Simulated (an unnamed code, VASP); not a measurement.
## Two plane-wave programs on PbO2

File POSCAR:

```
PbO2
1.0
    3.2679371110      0.0000000000      0.0000000000
   -1.6339685555      2.8301165561      0.0000000000
    0.0000000000      0.0000000000     28.7887581544
Pb O
1 2
Direct
    0.0000000000      0.0000000000      0.3126220295
    0.3333333333      0.6666666667      0.3504996132
    0.6666666667      0.3333333333      0.2747444457
```

Contents of INCAR.step1:

```
PREC = Accurate
ENCUT = 520
EDIFF = 1E-5
ISMEAR = 0
SIGMA = 0.01
LREAL = False
LASPH = True
NELM = 120
ALGO = Normal
ISIF = 2
LWAVE = True
LCHARG = False
LDIPOL = True
IDIPOL = 3
DIPOL = 0.5 0.5 0.313
NBANDS = 20
GGA = PE
GGA_COMPAT = False
NELMDL = -8
```

Contents of INCAR.step2:

```
PREC = Accurate
ENCUT = 520
EDIFF = 1E-6
ISMEAR = 0
SIGMA = 0.01
LREAL = False
LASPH = True
NELM = 120
ALGO = Normal
ISIF = 2
LWAVE = False
LCHARG = False
LDIPOL = True
IDIPOL = 3
DIPOL = 0.5 0.5 0.313
GGA = PE
LHFCALC = True
HFSCREEN = 0.2079
PRECFOCK = Normal
NBANDS = 20
ISTART = 1
GGA_COMPAT = False
```

KPOINTS

```
regular mesh
0
Gamma
  6 6 1
```

Input for the unnamed code:

```yaml
crystal:
  lattice:
    - [3.267937111, 0.0, 0.0]
    - [-1.6339685555, 2.8301165561, 0.0]
    - [0.0, 0.0, 28.7887581544]
  atoms:
    - { symbol: Pb, position: [0.0, 0.0, 0.3126220295] }
    - { symbol: O, position: [0.3333333333, 0.6666666667, 0.3504996132] }
    - { symbol: O, position: [0.6666666667, 0.3333333333, 0.2747444457] }
  periodic: [true, true, false]
kpoints:
  mp_grid: { grid: [6, 6, 1] }
  band_path:
    path:
      - [0.0, 0.0, 0.0]
      - [0.5, 0.0, 0.0]
      - [0.3333333333, 0.3333333333, 0.0]
      - [0.125, 0.4375, 0.0]
    npoints: 1
hamiltonian:
  xc: hse06
scf:
  occupations: { method: fixed }
  n_extra_bands: 4
output:
  forces: true
  stress: true
  eigenvalues: true
```

Change from the starting cell: hydrostatic strain -3.0%.

Alike in both runs: task single point; functional HSE06; k mesh 6 × 6 × 1; no spin polarisation.

```csv
,VASP,unnamed code
version,VASP 6.6.1,unnamed code
potentials or method,"VASP PAW PBE potentials, release 64 (Pb_d, O)","plane waves, PAW"
plane-wave cutoff (eV),520,420
occupations,"gaussian, width 0.01 eV",fixed
valence electrons in the cell,26,26
```

The unnamed code gave:

| Item | Value |
| --- | --- |
| gap on the k mesh at the Fermi level (eV) | 2.94 |
| rms of the force components (eV/Å) | 0.188 |

**Question.** Estimate VASP's values.

**Answer.** gap on the k mesh at the Fermi level (eV): 2.92; rms of the force components (eV/Å): 0.165.

Atom by atom the forces differ by 0.023 eV/Å (rms over components). The unnamed code's warnings: stress exchange threshold loose, stress scf threshold loose.

Neither program's run includes spin-orbit coupling.

How long it took:

- unnamed code: 181 s of wall time on 4 threads of an Intel Xeon at 2.5 GHz (Skylake/Cascade Lake), started by `dft run input.yaml --threads 4 --pin off --max-ram 5529MiB --backend cpu --events-out ev --progress --plain --runs-dir out`.

Each time is that of a single run on a shared host, so it is rough. A time includes anything else that the run computed. The unnamed code was a development build. These times show the scale of the cost.
